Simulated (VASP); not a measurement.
# GeBrCl in VASP: further runs

Runs on GeBrCl. Level: PBE+D3(BJ). Tasks: single point.

All numbers are computed with VASP 6.6.1; they aren't measurements. Logs are shortened: lines on timing, memory, paths and dates and some standing lists are left out, and cuts for length are marked.

### Step 1. The cell of the first run

The cell holds a slab with vacuum, 3 atoms: a = 3.157 Å, b = 3.157 Å, c = 32.000 Å, α = 90.00°, β = 90.00°, γ = 120.00°.

### Step 2. Single point, PBE+D3(BJ)

Input file INCAR:

```
SYSTEM = GeBrCl
PREC = Accurate
ENCUT = 410
EDIFF = 1E-6
ISMEAR = 0
SIGMA = 0.1
LREAL = .FALSE.
LASPH = .TRUE.
NELM = 120
ALGO = Normal
ISIF = 2
LWAVE = .FALSE.
LCHARG = .FALSE.
LDIPOL = .TRUE.
IDIPOL = 3
DIPOL = 0.5 0.5 0.500
GGA = PE
IVDW = 12
NBANDS = 21
GGA_COMPAT = .FALSE.
NELMDL = -8
```

Input file KPOINTS:

```
Automatic mesh
0
G
  6 6 1
  0 0 0
```

Input file POSCAR:

```
GeBrCl
1.0
    3.1572672000      0.0000000000      0.0000000000
   -1.5786336000      2.7342736017      0.0000000000
    0.0000000000      0.0000000000     32.0000000000
Ge Cl Br
1 1 1
Direct
    0.0000000000      0.0000000000      0.5000000000
    0.3333333333      0.6666666667      0.5418417359
    0.6666666667      0.3333333333      0.4581582641
```

Potentials or basis: VASP PAW PBE potentials, release 64 (Ge_d, Cl, Br).

The run is started by

```bash
$ cat potpaw_PBE.64/Ge_d/POTCAR potpaw_PBE.64/Cl/POTCAR potpaw_PBE.64/Br/POTCAR > POTCAR
$ mpirun -np 1 vasp_std > vasp.out
```

OUTCAR:

```text
SYSTEM = GeBrCl
   PREC = Accurate
   ENCUT = 410
   EDIFF = 1E-6
   ISMEAR = 0
   LREAL = .FALSE.
   LASPH = .TRUE.
   NELM = 120
   ISIF = 2
   GGA = PE
   IVDW = 12
   NELMDL = -8
 IVDW          = 12

 ion  position               nearest neighbor table
   1  0.000  0.000  0.500-   2 2.26   3 2.26   2 2.26   3 2.26   3 2.26   2 2.26
   2  0.333  0.667  0.542-   1 2.26   1 2.26   1 2.26
   3  0.667  0.333  0.458-   1 2.26   1 2.26   1 2.26

  LATTYP: Found a hexagonal cell.
 ALAT       =     3.1572672000
 C/A-ratio  =    10.1353474296

  Lattice vectors:

 A1 = (   3.1572672000,   0.0000000000,   0.0000000000)
 A2 = (  -1.5786336000,   2.7342736017,   0.0000000000)
 A3 = (   0.0000000000,   0.0000000000,  32.0000000000)

Analysis of symmetry for initial positions (statically):
=====================================================================
 Subroutine PRICEL returns:
 Original cell was already a primitive cell.

 Routine SETGRP: Setting up the symmetry group for a
 hexagonal supercell.

 Subroutine GETGRP returns: Found  6 space group operations
 (whereof  6 operations were pure point group operations)
 out of a pool of 24 trial point group operations.

The static configuration has the point symmetry C_3v.

Analysis of symmetry for dynamics (positions and initial velocities):
=====================================================================
 Subroutine PRICEL returns:
 Original cell was already a primitive cell.

 Routine SETGRP: Setting up the symmetry group for a
 hexagonal supercell.

 Subroutine GETGRP returns: Found  6 space group operations
 (whereof  6 operations were pure point group operations)
 out of a pool of 24 trial point group operations.

The dynamic configuration has the point symmetry C_3v.

 Subroutine INISYM returns: Found  6 space group operations
 (whereof  6 operations are pure point group operations),
 and found     1 'primitive' translations

----------------------------------------------------------------------------------------

                                     Primitive cell

  volume of cell :     276.2506

  direct lattice vectors                    reciprocal lattice vectors
     3.157267200  0.000000000  0.000000000     0.316729607  0.182863924  0.000000000
    -1.578633600  2.734273602  0.000000000     0.000000000  0.365727848  0.000000000
     0.000000000  0.000000000 32.000000000     0.000000000  0.000000000  0.031250000

  length of vectors
     3.157267200  3.157267200 32.000000000     0.365727848  0.365727848  0.031250000

  position of ions in fractional coordinates (direct lattice)
     0.000000000  0.000000000  0.500000000
     0.333333333  0.666666667  0.541841736
     0.666666667  0.333333333  0.458158264

  ion indices of the primitive-cell ions
   primitive index   ion index
                 1           1
                 2           2
                 3           3

----------------------------------------------------------------------------------------

 KPOINTS: Automatic mesh

Automatic generation of k-mesh.
 Grid dimensions read from file:
 generate k-points for:    6    6    1

 Generating k-lattice:

  Cartesian coordinates                     Fractional coordinates (reciprocal lattice)
     0.052788268  0.030477321  0.000000000     0.166666667  0.000000000  0.000000000
     0.000000000  0.060954641  0.000000000     0.000000000  0.166666667  0.000000000
     0.000000000  0.000000000  0.031250000     0.000000000  0.000000000  1.000000000

  Length of vectors
     0.060954641  0.060954641  0.031250000

  Shift w.r.t. Gamma in fractional coordinates (k-lattice)
     0.000000000  0.000000000  0.000000000

 Subroutine IBZKPT returns following result:
 ===========================================

 Found      7 irreducible k-points:

 Following reciprocal coordinates:
            Coordinates               Weight
  0.000000  0.000000  0.000000      1.000000
  0.166667 -0.000000  0.000000      6.000000
  0.333333 -0.000000  0.000000      6.000000
  0.500000  0.000000  0.000000      3.000000
  0.166667  0.166667  0.000000      6.000000
  0.333333  0.166667  0.000000     12.000000
  0.333333  0.333333  0.000000      2.000000
   k-points           NKPTS =      7   k-points in BZ     NKDIM =      7   number of bands    NBANDS=     21
   number of dos      NEDOS =    301   number of ions     NIONS =      3
   total plane-waves  NPLWV = 124416
   dimension x,y,z NGX =    24 NGY =   24 NGZ =  216
   dimension x,y,z NGXF=    48 NGYF=   48 NGZF=  432
   ions per type =               1   1   1
   NGX,Y,Z   is equivalent  to a cutoff of  12.64, 12.64, 11.22 a.u.
   NGXF,Y,Z  is equivalent  to a cutoff of  25.27, 25.27, 22.44 a.u.
 SYSTEM =  GeBrCl
   PREC   = accura    normal or accurate (medium, high low for compatibility)
   ISTART =      0    job   : 0-new  1-cont  2-samecut
   ICHARG =      2    charge: 1-file 2-atom 10-const
   ISPIN  =      1    spin polarized calculation?
   LNONCOLLINEAR =      F non collinear calculations
   LSORBIT =      F    spin-orbit coupling
   LASPH  =      T    aspherical Exc in radial PAW
   ENCUT  =  410.0 eV  30.13 Ry    5.49 a.u.   5.21  5.21 52.83*2*pi/ulx,y,z
   NELM   =    120;   NELMIN=  2; NELMDL= -8     # of ELM steps
   EDIFF  = 0.1E-05   stopping-criterion for ELM
   LREAL  =      F    real-space projection
   EDIFFG = 0.1E-04   stopping-criterion for IOM
   NSW    =      0    number of steps for IOM
   IBRION =     -1    ionic relax: 0-MD 1-quasi-New 2-CG
   NFREE  =      0    steps in history (QN), initial steepest desc. (CG)
   ISIF   =      2    stress and relaxation
   ISYM   =      2    0-nonsym 1-usesym 2-fastsym
   POTIM  = 0.5000    time-step for ionic-motion
   TEBEG  =    0.0;   TEEND  =   0.0 temperature during run
   PSTRESS=    0.0 pullay stress
   NELECT =      28.0000    total number of electrons
   NUPDOWN=      -1.0000    fix difference up-down
   EMIN   =  10.00;   EMAX   =-10.00  energy-range for DOS
   EFERMI =   0.00;   METHOD = LEGACY
   ISMEAR =     0;   SIGMA  =   0.10  broadening in eV -4-tet -1-fermi 0-gaus
   EFERMI_NEDOS =   21; number of points for ismear=-14 and -15
   IALGO  =     38    algorithm
   IMIX   =      4    mixing-type and parameters
     AMIX     =   0.40;   BMIX     =  1.00
     AMIX_MAG =   1.60;   BMIX_MAG =  1.00
  volume/ion in A,a.u.               =      92.08       621.41
  Fermi-wavevector in a.u.,A,eV,Ry     =   0.763296  1.442421  7.927040  0.582621
  Thomas-Fermi vector in A             =   1.862947
   LORBIT       =      0    0 simple, 1 ext, 2 COOP (PROOUT), +10 PAW based schemes
   GGA     = PE    functional components
   LHFCALC =     F    Hartree Fock is set to
   AEXX    =    0.0000 exact exchange contribution
   IVDW    =    12    specifies the selected vdW correction
   LEPSILON=     F    determine dielectric tensor
   LRPA    =     F    only Hartree local field effects (RPA)
 non-spin polarized calculation
 Gauss-broadening in eV      SIGMA  =   0.10
  energy-cutoff  :      410.00
  volume of cell :      276.25
 maximum number of plane-waves:      5256
 NGX is ok and might be reduce to    24
   NGX = 11   NGY = 11   NGZ =105

 number of electron      28.0000022 magnetization

 dipolmoment           0.000000      0.000000      0.022090 electrons x Angstroem

 Free energy of the ion-electron system (eV)
  ---------------------------------------------------
  ext. energy  EPLUGINS =         0.00000000
  ---------------------------------------------------
  free energy    TOTEN  =        -4.05865797 eV

  energy without entropy =       -4.05865797  energy(sigma->0) =       -4.05865797

 E-fermi :  -0.1872     XC(G=0):  -2.3515

 val. band max:       -0.7328233151   @ k =   0.1667  -0.0000   0.0000
 cond. band min:       0.4722706992   @ k =   0.0000   0.0000   0.0000
 fundamental gap:      1.2050940143
 Fermi energy:        -0.1872040188

 k-point     1 :       0.0000    0.0000    0.0000
  band No.  band energies     occupation
      1     -26.8858      2.00000
      2     -26.8858      2.00000
      3     -26.8377      2.00000
      4     -26.7974      2.00000
      5     -26.7974      2.00000
      6     -22.6065      2.00000
[... 13 lines left out ...]
     20       2.1234      0.00000
     21       2.5325      0.00000

 k-point     2 :       0.1667   -0.0000    0.0000
  band No.  band energies     occupation
      1     -26.9231      2.00000
      2     -26.8758      2.00000
      3     -26.8257      2.00000
      4     -26.8054      2.00000
      5     -26.7910      2.00000
      6     -22.1771      2.00000
[... 13 lines left out ...]
     20       2.9344      0.00000
     21       3.1232      0.00000

 k-point     3 :       0.3333   -0.0000    0.0000
  band No.  band energies     occupation
      1     -26.9985      2.00000
      2     -26.8663      2.00000
      3     -26.8312      2.00000
      4     -26.7889      2.00000
      5     -26.7674      2.00000
      6     -21.0095      2.00000
[... 13 lines left out ...]
     20       4.1921      0.00000
     21       4.4141      0.00000

 k-point     4 :       0.5000    0.0000    0.0000
  band No.  band energies     occupation
      1     -27.0352      2.00000
      2     -26.8656      2.00000
      3     -26.8390      2.00000
      4     -26.7755      2.00000
      5     -26.7513      2.00000
      6     -19.9734      2.00000
[... 13 lines left out ...]
     20       6.0683      0.00000
     21       6.5512      0.00000

 k-point     5 :       0.1667    0.1667    0.0000
  band No.  band energies     occupation
      1     -26.9668      2.00000
      2     -26.8807      2.00000
      3     -26.8140      2.00000
      4     -26.8099      2.00000
      5     -26.7738      2.00000
      6     -21.3676      2.00000
[... 13 lines left out ...]
     20       3.9293      0.00000
     21       3.9632      0.00000

 k-point     6 :       0.3333    0.1667    0.0000
  band No.  band energies     occupation
      1     -27.0055      2.00000
      2     -26.8925      2.00000
      3     -26.8225      2.00000
      4     -26.7851      2.00000
      5     -26.7631      2.00000
      6     -20.0888      2.00000
[... 13 lines left out ...]
     20       5.7202      0.00000
     21       6.0275      0.00000

 k-point     7 :       0.3333    0.3333    0.0000
  band No.  band energies     occupation
      1     -26.9717      2.00000
      2     -26.9412      2.00000
      3     -26.7928      2.00000
      4     -26.7899      2.00000
      5     -26.7824      2.00000
      6     -19.2964      2.00000
[... 13 lines left out ...]
     20       6.5550      0.00000
     21       6.6463      0.00000

------------------------ aborting loop because EDIFF is reached ----------------------------------------

 vacuum level on the upper side and lower side of the slab       (xc-potential included)         0.151        -0.317

 Edisp (eV)   -0.81471

 E8    (eV) :    -0.3451

  FORCE on cell =-STRESS in cart. coord.  units (eV):
  Direction    XX          YY          ZZ          XY          YZ          ZX
  --------------------------------------------------------------------------------------
  -------------------------------------------------------------------------------------
  Total      23.42688    23.42688    18.32850     0.00000     0.00000     0.00000
  in kB     135.86945   135.86945   106.30024     0.00000     0.00000     0.00000
  external pressure =      126.01 kB  Pullay stress =        0.00 kB

 VOLUME and BASIS-vectors are now :
 -----------------------------------------------------------------------------
  energy-cutoff  :      410.00
  volume of cell :      276.25
      direct lattice vectors                 reciprocal lattice vectors
     3.157267200  0.000000000  0.000000000     0.316729607  0.182863924  0.000000000
    -1.578633600  2.734273602  0.000000000     0.000000000  0.365727848  0.000000000
     0.000000000  0.000000000 32.000000000     0.000000000  0.000000000  0.031250000

 POSITION                                       TOTAL-FORCE (eV/Angst)
 -----------------------------------------------------------------------------------
      0.00000      0.00000     16.00000        -0.000000      0.000000      3.095685
     -0.00000      1.82285     17.33894         0.000000     -0.000000      5.328976
      1.57863      0.91142     14.66106        -0.000000      0.000000     -8.424661
 -----------------------------------------------------------------------------------
    total drift:                                0.000000     -0.000000      0.000144

  FREE ENERGIE OF THE ION-ELECTRON SYSTEM (eV)
  ---------------------------------------------------
  free  energy   TOTEN  =        -4.8733665078 eV

  energy  without entropy=       -4.8733665078  energy(sigma->0) =       -4.87336651

 vacuum level on the upper side and lower side of the slab         2.436         1.961
```

Run time: 1.7 min. Hardware: 1 thread of Intel Xeon 8481C, shared host; peak memory 0.36 GiB.

Results:

```
Free energy                : -4.8734 eV
Largest force              : 8.425 eV/Å
Band gap on the k mesh     : 1.21 eV (least direct gap 1.45 eV)
Dispersion energy per atom : -0.272 eV
```

Forces on the atoms (eV/Å):
```
Ge   0.000  0.000  3.096
Cl   0.000  0.000  5.329
Br   0.000  0.000 -8.425
```

### Step 3. Single point, PBE+D3(BJ)

This run uses another cell than the first one.

Input file INCAR:

```
SYSTEM = GeBrCl
PREC = Accurate
ENCUT = 410
EDIFF = 1E-6
ISMEAR = 0
SIGMA = 0.02
LREAL = .False.
LASPH = .True.
NELM = 120
ALGO = Normal
ISIF = 2
LWAVE = .False.
LCHARG = .True.
LDIPOL = .True.
IDIPOL = 3
DIPOL = 0.5 0.5 0.500
GGA = PE
IVDW = 12
LELF = .True.
LVHAR = .True.
LVACPOTAV = .True.
NBANDS = 21
GGA_COMPAT = .False.
NELMDL = -8
```

Input file KPOINTS:

```
regular mesh
0
Gamma
  9 9 1
  0 0 0
```

Input file POSCAR:

```
GeBrCl
1.0
    3.9444145408      0.0000000000      0.0000000000
   -1.9722072704      3.4159631954      0.0000000000
    0.0000000000      0.0000000000     32.0000000000
Ge Cl Br
1 1 1
Direct
    0.0000000000      0.0000000000      0.5022395641
    0.3333333333      0.6666666667      0.5474696735
    0.6666666667      0.3333333333      0.4502907624
```

Potentials or basis: VASP PAW PBE potentials, release 64 (Ge_d, Cl, Br).

The run is started by

```bash
$ cat potpaw_PBE.64/Ge_d/POTCAR potpaw_PBE.64/Cl/POTCAR potpaw_PBE.64/Br/POTCAR > POTCAR
$ mpirun -np 1 vasp_std > vasp.out
```

Run time: 3.4 min. Hardware: 1 thread of Intel Xeon 8481C, shared host; peak memory 0.47 GiB.

The run converged. Its results:

| Item | Value |
| --- | --- |
| Free energy | -10.4832 eV |
| Largest force | 0.006 eV/Å |
| Band gap on the k mesh | 2.60 eV (least direct gap 3.10 eV) |
| Dispersion energy per atom | -0.162 eV |

Forces in eV/Å, atoms in the order of the input:
```
Ge   0.000  0.000  0.002
Cl   0.000  0.000  0.004
Br   0.000  0.000 -0.006
```

Levels at points of the mesh, in eV from the valence-band top:
```tsv
k point	band 12	band 13	band 14	band 15	band 16	band 17
(0.00, 0.00, 0.00)	-1.07	-1.07	-0.50	2.60	3.89	3.89
```
